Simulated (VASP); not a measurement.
# Si2W (I4/mmm) in VASP: settings compared

Si2W is run at these levels: BLYP+D3(BJ), BLYP+D4, PBEsol+U, PBE-based screened hybrid with 35 % exact exchange; tasks: relaxation of cell and atoms, single point.

Program: VASP 6.6.1. These are calculated values, not measurements. Logs are shortened: lines on timing, memory, paths and dates and some standing lists are left out, and cuts for length are marked.

## 1. The cell of the first run

The structure is tetragonal, space group I4/mmm (No. 139). The conventional cell has a = 3.214 Å, b = 3.214 Å, c = 7.830 Å, α = 90.00°, β = 90.00°, γ = 90.00°. W (site symmetry 4/mmm) has 10 Si at 2.62 Å and 4 W at 3.21 Å within 3.4 Å. Si (site symmetry 4mm) has 9 Si at 2.59 to 3.21 Å and 5 W at 2.62 Å within 3.4 Å.

## 2. Relaxation of cell and atoms, BLYP+D3(BJ)

Input file INCAR:

```
PREC = Accurate
ENCUT = 600
EDIFF = 1E-6
ISMEAR = -1
SIGMA = 0.05
LREAL = F
LASPH = T
NELM = 100
ALGO = Normal
ISIF = 3
LWAVE = F
LCHARG = F
GGA = B5
ALDAX = 1.0
AGGAX = 1.0
AGGAC = 1.0
ALDAC = 0.0
IVDW = 12
VDW_S6 = 1.0
VDW_S8 = 2.6996
VDW_A1 = 0.4298
VDW_A2 = 4.2359
IBRION = 2
NSW = 60
EDIFFG = -0.01
```

Input file KPOINTS:

```
Automatic mesh
0
Gamma
  12 12 12
```

Input file POSCAR:

```
Si2W
1.0
   -1.6069000000      1.6069000000      3.9149500000
    1.6069000000     -1.6069000000      3.9149500000
    1.6069000000      1.6069000000     -3.9149500000
W Si
1 2
Direct
    0.0000000000      0.0000000000      0.0000000000
    0.6653000000      0.6653000000      0.0000000000
    0.3347000000      0.3347000000      0.0000000000
```

Potentials or basis: VASP PAW PBE potentials, release 64 (W_sv, Si).

On the command line:

```bash
cat potpaw_PBE.64/W_sv/POTCAR potpaw_PBE.64/Si/POTCAR > POTCAR
mpirun -np 1 vasp_std > vasp.out
```

OUTCAR:

```text
PREC = Accurate
   ENCUT = 600
   EDIFF = 1E-6
   ISMEAR = -1
   LREAL = F
   LASPH = T
   NELM = 100
   ISIF = 3
   GGA = B5
   IVDW = 12
   IBRION = 2
   NSW = 60
   EDIFFG = -0.01
 IVDW          = 12

 ion  position               nearest neighbor table
   1  0.000  0.000  0.000-   2 2.62   2 2.62   2 2.62   3 2.62   2 2.62   3 2.62   3 2.62   3 2.62
                             2 2.62   3 2.62
   2  0.665  0.665  0.000-   3 2.59   1 2.62   1 2.62   1 2.62   1 2.62   1 2.62   3 2.63   3 2.63
                             3 2.63   3 2.63
   3  0.335  0.335  0.000-   2 2.59   1 2.62   1 2.62   1 2.62   1 2.62   1 2.62   2 2.63   2 2.63
                             2 2.63   2 2.63

  LATTYP: Found a body centered tetragonal cell.
 ALAT       =     3.2138000000
 C/A-ratio  =     2.4363370465

  Lattice vectors:

 A1 = (  -1.6069000000,   1.6069000000,   3.9149500000)
 A2 = (   1.6069000000,  -1.6069000000,   3.9149500000)
 A3 = (   1.6069000000,   1.6069000000,  -3.9149500000)

Analysis of symmetry for initial positions (statically):
=====================================================================
 Subroutine PRICEL returns:
 Original cell was already a primitive cell.

 Routine SETGRP: Setting up the symmetry group for a
 body centered tetragonal supercell.

 Subroutine GETGRP returns: Found 16 space group operations
 (whereof 16 operations were pure point group operations)
 out of a pool of 16 trial point group operations.

The static configuration has the point symmetry D_4h.

Analysis of symmetry for dynamics (positions and initial velocities):
=====================================================================
 Subroutine PRICEL returns:
 Original cell was already a primitive cell.

 Routine SETGRP: Setting up the symmetry group for a
 body centered tetragonal supercell.

 Subroutine GETGRP returns: Found 16 space group operations
 (whereof 16 operations were pure point group operations)
 out of a pool of 16 trial point group operations.

The dynamic configuration has the point symmetry D_4h.

 Subroutine INISYM returns: Found 16 space group operations
 (whereof 16 operations are pure point group operations),
 and found     1 'primitive' translations

----------------------------------------------------------------------------------------

                                     Primitive cell

  volume of cell :      40.4356

  direct lattice vectors                    reciprocal lattice vectors
    -1.606900000  1.606900000  3.914950000     0.000000000  0.311158131  0.127715552
     1.606900000 -1.606900000  3.914950000     0.311158131  0.000000000  0.127715552
     1.606900000  1.606900000 -3.914950000     0.311158131  0.311158131  0.000000000

  length of vectors
     4.526708376  4.526708376  4.526708376     0.336348992  0.336348992  0.440044048

  position of ions in fractional coordinates (direct lattice)
     0.000000000  0.000000000  0.000000000
     0.665300000  0.665300000  0.000000000
     0.334700000  0.334700000  0.000000000

  ion indices of the primitive-cell ions
   primitive index   ion index
                 1           1
                 2           2
                 3           3

----------------------------------------------------------------------------------------

 KPOINTS: Automatic mesh

Automatic generation of k-mesh.
 Grid dimensions read from file:
 generate k-points for:   12   12   12

 Generating k-lattice:

  Cartesian coordinates                     Fractional coordinates (reciprocal lattice)
     0.000000000  0.025929844  0.010642963     0.083333333  0.000000000  0.000000000
     0.025929844  0.000000000  0.010642963     0.000000000  0.083333333  0.000000000
     0.025929844  0.025929844  0.000000000     0.000000000  0.000000000  0.083333333

  Length of vectors
     0.028029083  0.028029083  0.036670337

  Shift w.r.t. Gamma in fractional coordinates (k-lattice)
     0.000000000  0.000000000  0.000000000

 Subroutine IBZKPT returns following result:
 ===========================================

 Found    163 irreducible k-points:

 Following reciprocal coordinates:
            Coordinates               Weight
  0.000000  0.000000  0.000000      1.000000
  0.083333  0.000000  0.000000      8.000000
  0.166667 -0.000000  0.000000      8.000000
  0.250000  0.000000  0.000000      8.000000
  0.333333  0.000000  0.000000      8.000000
  0.416667  0.000000  0.000000      8.000000
[... 16 lines left out ...]
  0.500000  0.166667 -0.000000     16.000000
 -0.416667  0.166667  0.000000     16.000000
 [... further k-points ...]
   k-points           NKPTS =    163   k-points in BZ     NKDIM =    163   number of bands    NBANDS=     15
   number of dos      NEDOS =    301   number of ions     NIONS =      3
   total plane-waves  NPLWV =  46656
   dimension x,y,z NGX =    36 NGY =   36 NGZ =   36
   dimension x,y,z NGXF=    72 NGYF=   72 NGZF=   72
   ions per type =               1   2
   NGX,Y,Z   is equivalent  to a cutoff of  13.22, 13.22, 13.22 a.u.
   NGXF,Y,Z  is equivalent  to a cutoff of  26.44, 26.44, 26.44 a.u.
 SYSTEM =  unknown system
   PREC   = accura    normal or accurate (medium, high low for compatibility)
   ISTART =      0    job   : 0-new  1-cont  2-samecut
   ICHARG =      2    charge: 1-file 2-atom 10-const
   ISPIN  =      1    spin polarized calculation?
   LNONCOLLINEAR =      F non collinear calculations
   LSORBIT =      F    spin-orbit coupling
   LASPH  =      T    aspherical Exc in radial PAW
   ENCUT  =  600.0 eV  44.10 Ry    6.64 a.u.   9.04  9.04  9.04*2*pi/ulx,y,z
   NELM   =    100;   NELMIN=  2; NELMDL= -5     # of ELM steps
   EDIFF  = 0.1E-05   stopping-criterion for ELM
   LREAL  =      F    real-space projection
   EDIFFG = -.1E-01   stopping-criterion for IOM
   NSW    =     60    number of steps for IOM
   IBRION =      2    ionic relax: 0-MD 1-quasi-New 2-CG
   NFREE  =      1    steps in history (QN), initial steepest desc. (CG)
   ISIF   =      3    stress and relaxation
   ISYM   =      2    0-nonsym 1-usesym 2-fastsym
   POTIM  = 0.5000    time-step for ionic-motion
   TEBEG  =    0.0;   TEEND  =   0.0 temperature during run
   PSTRESS=    0.0 pullay stress
   NELECT =      22.0000    total number of electrons
   NUPDOWN=      -1.0000    fix difference up-down
   EMIN   =  10.00;   EMAX   =-10.00  energy-range for DOS
   EFERMI =   0.00;   METHOD = LEGACY
   ISMEAR =    -1;   SIGMA  =   0.05  broadening in eV -4-tet -1-fermi 0-gaus
   EFERMI_NEDOS =   21; number of points for ismear=-14 and -15
   IALGO  =     38    algorithm
   IMIX   =      4    mixing-type and parameters
     AMIX     =   0.40;   BMIX     =  1.00
     AMIX_MAG =   1.60;   BMIX_MAG =  1.00
  volume/ion in A,a.u.               =      13.48        90.96
  Fermi-wavevector in a.u.,A,eV,Ry     =   1.336476  2.525573 24.302284  1.786167
  Thomas-Fermi vector in A             =   2.465099
   LORBIT       =      0    0 simple, 1 ext, 2 COOP (PROOUT), +10 PAW based schemes
   GGA     = B5    functional components
   LHFCALC =     F    Hartree Fock is set to
   AEXX    =    0.0000 exact exchange contribution
   IVDW    =    12    specifies the selected vdW correction
   LEPSILON=     F    determine dielectric tensor
   LRPA    =     F    only Hartree local field effects (RPA)
 conjugate gradient relaxation of ions
 non-spin polarized calculation
  energy-cutoff  :      600.00
  volume of cell :       40.44
 maximum number of plane-waves:      1372
   NGX = 19   NGY = 19   NGZ = 19

--------------------------------------- Ionic step        1  -------------------------------------------

 number of electron      21.9999999 magnetization

 Free energy of the ion-electron system (eV)
  ---------------------------------------------------
  ext. energy  EPLUGINS =         0.00000000
  ---------------------------------------------------
  free energy    TOTEN  =       -20.59547295 eV

  energy without entropy =      -20.59335800  energy(sigma->0) =      -20.59441547

------------------------ aborting loop because EDIFF is reached ----------------------------------------

 Edisp (eV)   -3.97282

 E8    (eV) :    -2.9660

  FORCE on cell =-STRESS in cart. coord.  units (eV):
  Direction    XX          YY          ZZ          XY          YZ          ZX
  --------------------------------------------------------------------------------------
  -------------------------------------------------------------------------------------
  Total      -0.66885    -0.66885    -0.90640     0.00000    -0.00000    -0.00000
  in kB     -26.50192   -26.50192   -35.91418     0.00000    -0.00000    -0.00000
  external pressure =      -29.64 kB  Pullay stress =        0.00 kB
[... 145 lines left out ...]
  energy  without entropy=      -24.5713252721  energy(sigma->0) =      -24.57236172

--------------------------------------- Ionic step        5  -------------------------------------------

 number of electron      21.9999999 magnetization

 Free energy of the ion-electron system (eV)
  ---------------------------------------------------
  ext. energy  EPLUGINS =         0.00000000
  ---------------------------------------------------
  free energy    TOTEN  =       -20.54388334 eV

  energy without entropy =      -20.54184035  energy(sigma->0) =      -20.54286184

 E-fermi :  12.6457     XC(G=0): -11.9472

 val. band max:       12.5818867985   @ k =  -0.3333  -0.4167   0.3333
 cond. band min:      12.6741779457   @ k =  -0.4167  -0.4167   0.3333
 fundamental gap:      0.0922911472
 Fermi energy:        12.6457470348

 k-point     1 :       0.0000    0.0000    0.0000
  band No.  band energies     occupation
      1     -60.7404      2.00000
      2     -25.2844      2.00000
      3     -25.2590      2.00000
      4     -25.2590      2.00000
      5      -1.4359      2.00000
      6       5.8229      2.00000
      7       8.9424      2.00000
      8       9.3710      2.00000
      9       9.7471      2.00000
     10       9.7471      2.00000
     11      13.2189      0.00002
     12      15.3951      0.00000
     13      15.7830      0.00000
     14      15.7830      0.00000
     15      15.9479      0.00000
[... 397 lines left out ...]
 k-point    24 :      -0.4167    0.1667    0.0000
  band No.  band energies     occupation
      1     -60.7306      2.00000
      2     -25.4661      2.00000
      3     -25.2945      2.00000
      4     -25.2612      2.00000
      5       1.6561      2.00000
      6       4.3187      2.00000
      7       6.9188      2.00000
      8       8.1505      2.00000
      9       9.7635      2.00000
     10      10.3084      2.00000
     11      10.4572      2.00000
     12      14.7540      0.00000
     13      15.3423      0.00000
     14      16.1827      0.00000
     15      17.4403      0.00000

 [... further k-points ...]

------------------------ aborting loop because EDIFF is reached ----------------------------------------

 Edisp (eV)   -4.02956

 E8    (eV) :    -3.0085

  FORCE on cell =-STRESS in cart. coord.  units (eV):
  Direction    XX          YY          ZZ          XY          YZ          ZX
  --------------------------------------------------------------------------------------
  -------------------------------------------------------------------------------------
  Total      -0.00206    -0.00206     0.01192     0.00000    -0.00000     0.00000
  in kB      -0.08276    -0.08276     0.47869     0.00000    -0.00000     0.00000
  external pressure =        0.10 kB  Pullay stress =        0.00 kB
[... 18 lines left out ...]
  FREE ENERGIE OF THE ION-ELECTRON SYSTEM (eV)
  ---------------------------------------------------
  free  energy   TOTEN  =       -24.5734439646 eV

  energy  without entropy=      -24.5714009771  energy(sigma->0) =      -24.57242247

 reached required accuracy - stopping structural energy minimisation
```

It took 4.7 min on 1 thread of AMD EPYC 9R45 (Zen 5), shared host; peak memory 0.27 GiB.

Results:

```yaml
Free_energy: -24.5734 eV
Relaxed_volume: 13.30 Å³/atom
Relaxed_cell: a = 4.504 Å, b = 4.504 Å, c = 4.504 Å, α = 138.37°, β = 138.37°, γ = 60.33°
Space_group_after_relaxing_to_0.1_Å: I4/mmm (No. 139)
Energy_gained_by_relaxing: 1.7 meV/atom
Ionic_steps: 5
Pressure_after_relaxing: 0.0 GPa
Largest_force_after_relaxing: 0.004 eV/Å
Band_gap_on_the_k_mesh: zero (bands 11 and 12 overlap by 1.30 eV)
Dispersion_energy_per_atom: -1.343 eV
```

Forces in eV/Å, atoms in the order of the input:
```
W    0.000  0.000  0.000
Si   0.000  0.000  0.004
Si   0.000  0.000 -0.004
```

The path:
```
step  energy change (eV)  largest force (eV/Å)  pressure (GPa)  volume (Å³)
   1              0.0000                0.0084           -2.96        40.44
   2              0.0105                0.1000            5.48        38.99
   3             -0.0051                0.0299           -0.01        39.90
   4             -0.0051                0.0308            0.02        39.89
   5             -0.0052                0.0045            0.01        39.89
```

Final structure:
```
CELL_PARAMETERS angstrom
-1.60026 1.60026 3.89385
1.60026 -1.60026 3.89385
1.60026 1.60026 -3.89385
ATOMIC_POSITIONS crystal
W 0.00000 0.00000 0.00000
Si 0.66545 0.66545 0.00000
Si 0.33455 0.33455 0.00000
```

Levels at points of the mesh, in eV from the Fermi level:
```
           k point  band 8  band 9  band 10  band 11  band 12  band 13  band 14  band 15
(0.00, 0.00, 0.00)   -3.27   -2.90    -2.90     0.57     2.75     3.14     3.14     3.30
(0.50, 0.00, 0.00)   -4.75   -2.85    -2.78    -0.46     2.71     2.78     4.04     4.47
(0.50, 0.50, 0.00)   -5.56   -5.02    -3.26    -1.56     2.83     2.97     3.16     4.01
(0.50, 0.50, 0.50)   -2.58   -0.84    -0.84    -0.54    -0.54     0.75     4.51     4.88
```

Caveat: the dispersion term is far too large for a dense solid, which distorts pressure and volume; the PAW data sets were made with another functional, which shifts forces and pressure a little; spin-orbit coupling is left out, which moves the levels of the heavy elements.

## 3. Relaxation of cell and atoms, BLYP+D4

Input file INCAR:

```
SYSTEM = Si2W
PREC = Accurate
ENCUT = 600
EDIFF = 1E-6
ISMEAR = -1
SIGMA = 0.05
LREAL = .FALSE.
LASPH = .TRUE.
NELM = 100
ALGO = Normal
ISIF = 3
LWAVE = .FALSE.
LCHARG = .FALSE.
GGA = B5
ALDAX = 1.0
AGGAX = 1.0
AGGAC = 1.0
ALDAC = 0.0
IVDW = 13
VDW_S6 = 1.0
VDW_S8 = 2.34076671
VDW_A1 = 0.44488865
VDW_A2 = 4.0933009
IBRION = 2
NSW = 60
EDIFFG = -0.01
```

Input file KPOINTS:

```
regular mesh
0
G
  12 12 12
  0 0 0
```

POSCAR is that of step 2.

Potentials or basis: VASP PAW PBE potentials, release 64 (W_sv, Si).

On the command line:

```bash
cat potpaw_PBE.64/W_sv/POTCAR potpaw_PBE.64/Si/POTCAR > POTCAR
mpirun -np 1 vasp_std > vasp.out
```

Run time: 4.5 min. Hardware: 1 thread of AMD EPYC 9R45 (Zen 5), shared host; peak memory 0.27 GiB.

It converged, with:

```
Free energy                           : -23.9066 eV
Relaxed volume                        : 13.52 Å³/atom
Relaxed cell                          : a = 4.527 Å, b = 4.527 Å, c = 4.527 Å, α = 138.34°, β = 138.34°, γ = 60.39°
Space group after relaxing (to 0.1 Å) : I4/mmm (No. 139)
Energy gained by relaxing             : 0.2 meV/atom
Ionic steps                           : 5
Pressure after relaxing               : 0.0 GPa
Largest force after relaxing          : 0.007 eV/Å
Band gap on the k mesh                : zero (bands 11 and 12 overlap by 1.26 eV)
Dispersion energy per atom            : -1.100 eV
```

Forces on the atoms (eV/Å):
```
W    0.000  0.000  0.000
Si   0.000  0.000 -0.007
Si   0.000  0.000  0.007
```

The path:
```csv
step,energy change (eV),largest force (eV/Å),pressure (GPa),volume (Å³)
1,0.0000,0.0104,0.68,40.44
2,0.0002,0.0257,-1.01,40.77
3,-0.0004,0.0173,-0.10,40.59
4,-0.0005,0.0016,0.08,40.57
5,-0.0005,0.0073,0.02,40.57
```

Final structure:
```
CELL_PARAMETERS angstrom
-1.61002 1.61002 3.91311
1.61002 -1.61002 3.91311
1.61002 1.61002 -3.91311
ATOMIC_POSITIONS crystal
W 0.00000 0.00000 0.00000
Si 0.66521 0.66521 0.00000
Si 0.33479 0.33479 0.00000
```

Levels at points of the mesh, in eV from the Fermi level:
```
           k point  band 9  band 10  band 11  band 12  band 13  band 14
(0.00, 0.00, 0.00)   -2.84    -2.84     0.56     2.65     3.08     3.08
(0.50, 0.00, 0.00)   -2.80    -2.70    -0.43     2.64     2.76     3.99
(0.50, 0.50, 0.00)   -4.94    -3.18    -1.56     2.79     2.89     3.08
(0.50, 0.50, 0.50)   -0.83    -0.83    -0.52    -0.52     0.73     4.47
```

Caveat: the dispersion term is far too large for a dense solid, which distorts pressure and volume; the PAW data sets were made with another functional, which shifts forces and pressure a little; spin-orbit coupling is left out, which moves the levels of the heavy elements. Zero-point motion and thermal expansion aren't in these numbers.

## 4. Relaxation of cell and atoms, PBEsol+U

Input file INCAR:

```
  PREC = Accurate
  ENCUT = 600
  EDIFF = 1E-6
  ISMEAR = -1
  SIGMA = 0.05
  LREAL = False
  LASPH = True
  NELM = 150
  ALGO = Normal
  ISIF = 3
  LWAVE = False
  LCHARG = False
  LMAXMIX = 4
  LDAU = True
  LDAUTYPE = 2
  LDAUL = 2 -1
  LDAUU = 5 0
  LDAUJ = 0 0
  LDAUPRINT = 1
  GGA = PS
  IBRION = 2
  NSW = 60
  EDIFFG = -0.01
```

Input file KPOINTS:

```
regular mesh
0
Gamma
  12 12 12
```

POSCAR is that of step 3.

On the command line:

```bash
cat potpaw_PBE.64/W_sv/POTCAR potpaw_PBE.64/Si/POTCAR > POTCAR
mpirun -np 1 vasp_std > vasp.out
```

Wall time 13 min (1 thread of Intel Xeon 8259CL, shared host); peak memory 0.3 GiB.

The run converged. Its results:

- Free energy: -20.9787 eV
- Relaxed volume: 13.68 Å³/atom
- Relaxed cell: a = 4.547 Å, b = 4.547 Å, c = 4.547 Å, α = 138.37°, β = 138.37°, γ = 60.33°
- Space group after relaxing (to 0.1 Å): I4/mmm (No. 139)
- Energy gained by relaxing: 1.9 meV/atom
- Ionic steps: 7
- Pressure after relaxing: -0.1 GPa
- Band gap on the k mesh: zero (bands 11 and 12 overlap by 1.23 eV)

Forces on the atoms (eV/Å):
```
W    0.000  0.000  0.000
Si   0.000  0.000  0.003
Si   0.000  0.000 -0.003
```

The path:
| step | energy change (eV) | largest force (eV/Å) | pressure (GPa) | volume (Å³) |
| --- | --- | --- | --- | --- |
| 1 | 0.0000 | 0.0344 | 3.18 | 40.44 |
| 2 | 0.0111 | 0.1090 | -5.16 | 42.02 |
| 3 | -0.0056 | 0.0614 | -0.05 | 41.01 |
| 4 | -0.0056 | 0.0609 | -0.01 | 41.00 |
| 5 | -0.0058 | 0.0138 | 0.06 | 41.01 |
| 6 | -0.0058 | 0.0090 | 0.05 | 41.01 |
| 7 | -0.0058 | 0.0029 | -0.07 | 41.03 |

Final structure:
```yaml
crystal:
  lattice:
    - [-1.61546, 1.61546, 3.93082]
    - [1.61546, -1.61546, 3.93082]
    - [1.61546, 1.61546, -3.93082]
  atoms:
    - { symbol: W, position: [0.00000, 0.00000, 0.00000] }
    - { symbol: Si, position: [0.66477, 0.66477, 0.00000] }
    - { symbol: Si, position: [0.33523, 0.33523, 0.00000] }
```

Levels at points of the mesh, in eV from the Fermi level:
| k point | band 8 | band 9 | band 10 | band 11 | band 12 | band 13 | band 14 | band 15 |
| --- | --- | --- | --- | --- | --- | --- | --- | --- |
| (0.00, 0.00, 0.00) | -2.86 | -2.86 | -2.86 | 0.50 | 2.54 | 2.83 | 2.83 | 2.86 |
| (0.50, 0.00, 0.00) | -4.95 | -2.86 | -2.54 | -0.49 | 2.68 | 3.16 | 3.75 | 4.33 |
| (0.50, 0.50, 0.00) | -5.56 | -4.99 | -3.27 | -1.99 | 2.64 | 3.31 | 3.60 | 3.80 |
| (0.50, 0.50, 0.50) | -2.37 | -0.95 | -0.95 | -0.56 | -0.56 | 0.67 | 4.36 | 4.70 |

Eigenvalues of the final occupation matrices:
| site | spin | trace | eigenvalues |
| --- | --- | --- | --- |
| site 1 d | 1 | 1.76 | 0.23 0.30 0.41 0.41 0.41 |
| site 1 d | 2 | 1.76 | 0.23 0.30 0.41 0.41 0.41 |

Caveat: the PAW data sets were made with another functional, which shifts forces and pressure a little; spin-orbit coupling is left out, which moves the levels of the heavy elements; U without spin polarisation on a metal has little footing; the U is typed as a test and isn't derived for this compound. Zero-point motion and thermal expansion aren't in these numbers.

[end of part 1 of 2]

The gap in the log of VASP goes by the Fermi energy; the results here count the filled bands.